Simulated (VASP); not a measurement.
# SiGe2 (Immm) in VASP: single point with PBE

Aim: the single point of SiGe2 with PBE.

All numbers are computed with VASP 6.6.1; they aren't measurements. Logs are shortened: lines on timing, memory, paths and dates and some standing lists are left out, and cuts for length are marked.

## 1. The cell of the first run

It takes space group Immm (No. 71, orthorhombic). The conventional cell has a = 3.874 Å, b = 4.559 Å, c = 6.720 Å, α = 90.00°, β = 90.00°, γ = 90.00°. Within 3.5 Å of Si (site symmetry mmm) lie 8 Ge at 2.65 to 2.76 Å. Ge (site symmetry mm2) has 4 Si at 2.65 to 2.76 Å and 6 Ge at 3.00 to 3.62 Å within 3.7 Å.

The cell was generated, and may not be a known phase.

## 2. Single point, PBE

Contents of INCAR:

```
  PREC = Accurate
  ENCUT = 500
  EDIFF = 1E-6
  ISMEAR = 0
  SIGMA = 0.2
  LREAL = F
  LASPH = T
  NELM = 120
  ALGO = Normal
  ISIF = 2
  LWAVE = F
  LCHARG = F
  GGA = PE
  NBANDS = 23
  GGA_COMPAT = F
```

Contents of KPOINTS:

```
Automatic mesh
0
Gamma
  6 6 6
```

Contents of POSCAR:

```
SiGe2
1.0
   -1.9372046034      2.2795125344      3.3602399908
    1.9372046034     -2.2795125344      3.3602399908
    1.9372046034      2.2795125344     -3.3602399908
Si Ge
1 2
Direct
    0.5000000000      0.5000000000      0.0000000000
    0.7692197022      0.2692197022      0.5000000000
    0.2307802978      0.7307802978      0.5000000000
```

Potentials or basis: VASP PAW PBE potentials, release 64 (Si, Ge_d).

Launch:

```bash
$ cat potpaw_PBE.64/Si/POTCAR potpaw_PBE.64/Ge_d/POTCAR > POTCAR
$ mpirun -np 1 vasp_std > vasp.out
```

OUTCAR:

```text
PREC = Accurate
   ENCUT = 500
   EDIFF = 1E-6
   ISMEAR = 0
   LREAL = F
   LASPH = T
   NELM = 120
   ISIF = 2
   GGA = PE

 ion  position               nearest neighbor table
   1  0.500  0.500  0.000-   2 2.65   3 2.65   2 2.65   3 2.65   3 2.76   2 2.76   3 2.76   2 2.76

   2  0.769  0.269  0.500-   1 2.65   1 2.65   1 2.76   1 2.76
   3  0.231  0.731  0.500-   1 2.65   1 2.65   1 2.76   1 2.76

  LATTYP: Found a body centered orthorhombic cell.
 ALAT       =     3.8744092068
 B/A-ratio  =     1.1767020016
 C/A-ratio  =     1.7345818737

  Lattice vectors:

 A1 = (  -1.9372046034,   2.2795125344,   3.3602399908)
 A2 = (   1.9372046034,  -2.2795125344,   3.3602399908)
 A3 = (   1.9372046034,   2.2795125344,  -3.3602399908)

Analysis of symmetry for initial positions (statically):
=====================================================================
 Subroutine PRICEL returns:
 Original cell was already a primitive cell.

 Routine SETGRP: Setting up the symmetry group for a
 body centered orthorhombic supercell.

 Subroutine GETGRP returns: Found  8 space group operations
 (whereof  8 operations were pure point group operations)
 out of a pool of  8 trial point group operations.

The static configuration has the point symmetry D_2h.

Analysis of symmetry for dynamics (positions and initial velocities):
=====================================================================
 Subroutine PRICEL returns:
 Original cell was already a primitive cell.

 Routine SETGRP: Setting up the symmetry group for a
 body centered orthorhombic supercell.

 Subroutine GETGRP returns: Found  8 space group operations
 (whereof  8 operations were pure point group operations)
 out of a pool of  8 trial point group operations.

The dynamic configuration has the point symmetry D_2h.

 Subroutine INISYM returns: Found  8 space group operations
 (whereof  8 operations are pure point group operations),
 and found     1 'primitive' translations

----------------------------------------------------------------------------------------

                                     Primitive cell

[... 78 lines left out ...]
   dimension x,y,z NGXF=    72 NGYF=   72 NGZF=   72
   ions per type =               1   2
   NGX,Y,Z   is equivalent  to a cutoff of  13.30, 13.30, 13.30 a.u.
   NGXF,Y,Z  is equivalent  to a cutoff of  26.61, 26.61, 26.61 a.u.
 SYSTEM =  unknown system
   PREC   = accura    normal or accurate (medium, high low for compatibility)
   ISTART =      0    job   : 0-new  1-cont  2-samecut
   ICHARG =      2    charge: 1-file 2-atom 10-const
   ISPIN  =      1    spin polarized calculation?
   LNONCOLLINEAR =      F non collinear calculations
   LSORBIT =      F    spin-orbit coupling
   LASPH  =      T    aspherical Exc in radial PAW
   ENCUT  =  500.0 eV  36.75 Ry    6.06 a.u.   8.20  8.20  8.20*2*pi/ulx,y,z
   NELM   =    120;   NELMIN=  2; NELMDL= -5     # of ELM steps
   EDIFF  = 0.1E-05   stopping-criterion for ELM
   LREAL  =      F    real-space projection
[... 7 lines left out ...]
   TEBEG  =    0.0;   TEEND  =   0.0 temperature during run
   PSTRESS=    0.0 pullay stress
   NELECT =      32.0000    total number of electrons
   NUPDOWN=      -1.0000    fix difference up-down
   EMIN   =  10.00;   EMAX   =-10.00  energy-range for DOS
   EFERMI =   0.00;   METHOD = LEGACY
   ISMEAR =     0;   SIGMA  =   0.20  broadening in eV -4-tet -1-fermi 0-gaus
   EFERMI_NEDOS =   21; number of points for ismear=-14 and -15
   IALGO  =     38    algorithm
   IMIX   =      4    mixing-type and parameters
     AMIX     =   0.40;   BMIX     =  1.00
     AMIX_MAG =   1.60;   BMIX_MAG =  1.00
  volume/ion in A,a.u.               =      19.78       133.51
  Fermi-wavevector in a.u.,A,eV,Ry     =   1.332423  2.517915 24.155130  1.775352
  Thomas-Fermi vector in A             =   2.461359
   LORBIT       =      0    0 simple, 1 ext, 2 COOP (PROOUT), +10 PAW based schemes
   GGA     = PE    functional components
   LHFCALC =     F    Hartree Fock is set to
   AEXX    =    0.0000 exact exchange contribution
   IVDW    =     0    specifies the selected vdW correction
   LEPSILON=     F    determine dielectric tensor
   LRPA    =     F    only Hartree local field effects (RPA)
 non-spin polarized calculation
 Gauss-broadening in eV      SIGMA  =   0.20
  energy-cutoff  :      500.00
  volume of cell :       59.35
 maximum number of plane-waves:      1522
 NGX is ok and might be reduce to    36

 number of electron      32.0000004 magnetization

 Free energy of the ion-electron system (eV)
  ---------------------------------------------------
  ext. energy  EPLUGINS =         0.00000000
  ---------------------------------------------------
  free energy    TOTEN  =       -13.35699405 eV

  energy without entropy =      -13.33596336  energy(sigma->0) =      -13.34647871

 E-fermi :   6.2903     XC(G=0): -10.4864

 val. band max:        6.2866313011   @ k =   0.3333   0.3333   0.1667
 cond. band min:       6.3601798702   @ k =   0.1667   0.5000   0.0000
 fundamental gap:      0.0735485690
 Fermi energy:         6.2903133300

 k-point     1 :       0.0000    0.0000    0.0000
  band No.  band energies     occupation
      1     -18.4181      2.00000
      2     -18.3909      2.00000
      3     -18.3899      2.00000
      4     -18.3762      2.00000
      5     -18.3708      2.00000
      6     -18.3361      2.00000
[... 613 lines left out ...]
     22      15.2259      0.00000
     23      16.6081      0.00000

 [... further k-points ...]

------------------------ aborting loop because EDIFF is reached ----------------------------------------

  FORCE on cell =-STRESS in cart. coord.  units (eV):
  Direction    XX          YY          ZZ          XY          YZ          ZX
  --------------------------------------------------------------------------------------
  -------------------------------------------------------------------------------------
  Total       -0.1787473      0.0708208     -0.1432180     -0.0000000      0.0000000      0.0000000
  in kB       -4.8250561      1.9117161     -3.8659869     -0.0000000      0.0000000      0.0000000
  external PRESSURE =      -2.2597756 kB  Pullay stress =       0.0000000 kB

 VOLUME and BASIS-vectors are now :
 -----------------------------------------------------------------------------
  energy-cutoff  :      500.00
  volume of cell :       59.35
      direct lattice vectors                 reciprocal lattice vectors
    -1.937204603  2.279512534  3.360239991     0.000000000  0.219345142  0.148798896
     1.937204603 -2.279512534  3.360239991     0.258103867  0.000000000  0.148798896
     1.937204603  2.279512534 -3.360239991     0.258103867  0.219345142  0.000000000

 POSITION                                       TOTAL-FORCE (eV/Angst)
 -----------------------------------------------------------------------------------
      0.00000      0.00000      3.36024        -0.000000      0.000000     -0.000000
      0.00000      2.27951      1.80929         0.000000     -0.000000      0.005736
      1.93720     -0.00000      1.55095        -0.000000     -0.000000     -0.005736
 -----------------------------------------------------------------------------------
    total drift:                                0.000000      0.000000     -0.000000

  FREE ENERGIE OF THE ION-ELECTRON SYSTEM (eV)
  ---------------------------------------------------
  free  energy   TOTEN  =       -13.3569940490 eV

  energy  without entropy=      -13.3359633641  energy(sigma->0) =      -13.34647871
```

OSZICAR:

```text
N       E                     dE             d eps       ncg     rms          rms(c)
DAV:   1     0.223732458791E+03    0.22373E+03   -0.15715E+04  2468   0.333E+03
DAV:   2     0.197264098776E+02   -0.20401E+03   -0.19575E+03  2144   0.647E+02
DAV:   3    -0.123081435207E+02   -0.32035E+02   -0.31650E+02  2599   0.144E+02
DAV:   4    -0.134124565593E+02   -0.11043E+01   -0.11032E+01  2403   0.304E+01
DAV:   5    -0.134354563705E+02   -0.23000E-01   -0.22998E-01  2641   0.506E+00    0.308E+00
DAV:   6    -0.133746029697E+02    0.60853E-01   -0.53455E-02  2925   0.264E+00    0.176E+00
DAV:   7    -0.133580129793E+02    0.16590E-01   -0.30679E-02  3209   0.135E+00    0.335E-01
DAV:   8    -0.133568853181E+02    0.11277E-02   -0.46495E-03  2617   0.798E-01    0.899E-02
DAV:   9    -0.133569742469E+02   -0.88929E-04   -0.41141E-04  2565   0.216E-01    0.693E-02
DAV:  10    -0.133569902038E+02   -0.15957E-04   -0.34907E-05  2600   0.464E-02    0.201E-02
DAV:  11    -0.133569943675E+02   -0.41637E-05   -0.15521E-05  2814   0.477E-02    0.536E-03
DAV:  12    -0.133569940490E+02    0.31847E-06   -0.11039E-06  1776   0.761E-03
   1 F= -.13356994E+02 E0= -.13346479E+02  d E =-.210307E-01
```

stdout:

```text
POSCAR found type information on POSCAR SiGe
 POSCAR found :  2 types and       3 ions
 scaLAPACK will be used
 LDA part: xc-table for (Slater+PW92), standard interpolation
 POSCAR, INCAR and KPOINTS ok, starting setup
 FFT: planning ... GRIDC
 FFT: planning ... GRID_SOFT
 FFT: planning ... GRID
 WAVECAR not read
 entering main loop
```

Wall time 58 s (1 thread of Intel Xeon (Emerald Rapids), shared host); peak memory 0.22 GiB.

Results:

```
Free energy            : -13.3570 eV
Pressure               : -0.2 GPa
Largest force          : 0.006 eV/Å
Band gap on the k mesh : zero (bands 16 and 17 overlap by 3.32 eV)
```

Forces on the atoms (eV/Å):
```
Si   0.000  0.000  0.000
Ge   0.000  0.000  0.006
Ge   0.000  0.000 -0.006
```

Stress tensor (GPa, compression positive):
```
-0.48  0.00  0.00
 0.00  0.19  0.00
 0.00  0.00 -0.39
```

Levels at points of the mesh, in eV from the Fermi level:
```tsv
k point	band 12	band 13	band 14	band 15	band 16	band 17	band 18	band 19	band 20	band 21
(0.00, 0.00, 0.00)	-4.71	-2.53	-2.39	-1.50	-1.23	-0.71	-0.21	0.20	3.54	4.44
(0.50, 0.00, 0.00)	-9.92	-4.31	-3.45	-1.37	0.29	0.42	1.29	4.79	4.97	5.54
(0.00, 0.50, 0.00)	-9.16	-4.76	-2.98	-2.76	-1.36	-0.66	-0.65	4.00	4.88	4.94
(0.50, 0.50, 0.00)	-8.54	-7.27	-4.98	-4.46	-1.56	2.86	4.12	4.65	5.16	6.58
(0.50, 0.50, 0.50)	-8.99	-6.55	-4.99	-3.12	0.08	4.37	4.53	5.15	6.02	6.15
```

The gap in the log of VASP goes by the Fermi energy; the results here count the filled bands.